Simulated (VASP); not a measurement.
Set up this calculation in VASP 6.6.1, as the native input.

```yaml
Task: single point
Functional: PBE
Potentials_or_basis: VASP PAW PBE potentials, release 64 (Br, O)
Cutoff: 600 eV
k_mesh: 18 × 18 × 18
Occupations: fermi-dirac, width 0.0612256 eV
Spin: no spin polarisation
Dipole_correction: no
Further_INCAR_settings: ALGO = Normal; EDIFF = 1e-06; NBANDS = 16
```

The structure of BrO2 (fluorite type) lies in POSCAR:

```
BrO2
1.0
    0.0000000000      2.6798722344      2.6798722344
    2.6798722344      0.0000000000      2.6798722344
    2.6798722344      2.6798722344      0.0000000000
Br O
1 2
Direct
    0.0000000000      0.0000000000      0.0000000000
    0.2500000000      0.2500000000      0.2500000000
    0.7500000000      0.7500000000      0.7500000000
```

The input as run:

INCAR

```
ALGO = Normal ; EDIFF = 1E-6
ENCUT = 600 ; GGA = PE
GGA_COMPAT = False ; ISIF = 2
ISMEAR = -1 ; LASPH = True
LCHARG = True ; LELF = True
LREAL = False ; LVHAR = True
LWAVE = False ; NBANDS = 16
NELM = 120 ; PREC = Accurate
SIGMA = 0.06122561905347299
```

KPOINTS

```
k-points
0
Gamma
  18 18 18
```

Potentials or basis: VASP PAW PBE potentials, release 64 (Br, O).

Command:

```bash
$ cat potpaw_PBE.64/Br/POTCAR potpaw_PBE.64/O/POTCAR > POTCAR
$ mpirun -np 1 vasp_std > vasp.out
```

Results of the run:

```json
{"Pressure": "-4.2 GPa", "Band gap on the k mesh": "zero (an odd number of electrons rules out a gap without spin polarisation)"}
```

Caveat: the cell stands under tension; an odd number of electrons without spin polarisation forces a metal; a magnetic or distorted state may lie lower.

It took 4.1 min on 1 thread of Intel Xeon 8481C, on a shared host, peak memory 0.27 GiB.
